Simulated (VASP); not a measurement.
Set up this calculation in VASP 6.6.1, as the native input.

- Task: single point
- Functional: r2SCAN
- Potentials or basis: VASP PAW PBE potentials, release 64 (Cd, Se)
- Cutoff: 550 eV
- k mesh: 8 × 8 × 8
- Occupations: gaussian, width 0.02 eV
- Spin: no spin polarisation
- Dipole correction: no
- Further INCAR settings: ALGO = Normal; EDIFF = 1e-06; NBANDS = 16

Crystal: CdSe.

```
CELL_PARAMETERS angstrom
0.00000 3.06692 3.06692
3.06692 0.00000 3.06692
3.06692 3.06692 0.00000
ATOMIC_POSITIONS crystal
Cd 0.00000 0.00000 0.00000
Se 0.25000 0.25000 0.25000
```

One way to write it, as run:

POSCAR

```
CdSe
1.0
    0.0000000000      3.0669186773      3.0669186773
    3.0669186773      0.0000000000      3.0669186773
    3.0669186773      3.0669186773      0.0000000000
Cd Se
1 1
Direct
    0.0000000000      0.0000000000      0.0000000000
    0.2500000000      0.2500000000      0.2500000000
```

INCAR.step1

```
  PREC = Accurate
  ENCUT = 550
  ISMEAR = 0
  SIGMA = 0.02
  LREAL = F
  LASPH = T
  NELM = 120
  NBANDS = 16
  GGA = PE
  ALGO = Normal
  EDIFF = 1E-5
  LWAVE = T
  LCHARG = F
  GGA_COMPAT = F
```

INCAR.step2

```
  PREC = Accurate
  ENCUT = 550
  EDIFF = 1E-6
  ISMEAR = 0
  SIGMA = 0.02
  LREAL = F
  LASPH = T
  NELM = 120
  ALGO = Normal
  ISIF = 2
  LWAVE = F
  LCHARG = F
  METAGGA = R2SCAN
  LMIXTAU = T
  NBANDS = 16
  ISTART = 1
  GGA_COMPAT = F
```

KPOINTS

```
regular mesh
0
Gamma
  8 8 8
```

Potentials or basis: VASP PAW PBE potentials, release 64 (Cd, Se).

The run is started by

```console
$ cat potpaw_PBE.64/Cd/POTCAR potpaw_PBE.64/Se/POTCAR > POTCAR
$ cp INCAR.step1 INCAR
$ mpirun -np 1 vasp_std > vasp.out
$ cp INCAR.step2 INCAR
$ mpirun -np 1 vasp_std > vasp.out
```

It gave:

```yaml
Pressure: 0.2 GPa
Band_gap_on_the_k_mesh: 1.03 eV
```

Caveat: the PAW data sets were made with another functional, which shifts forces and pressure a little.

It took 2.8 min on 1 thread of Intel Xeon 8481C, with other jobs on the host, peak memory 0.22 GiB.
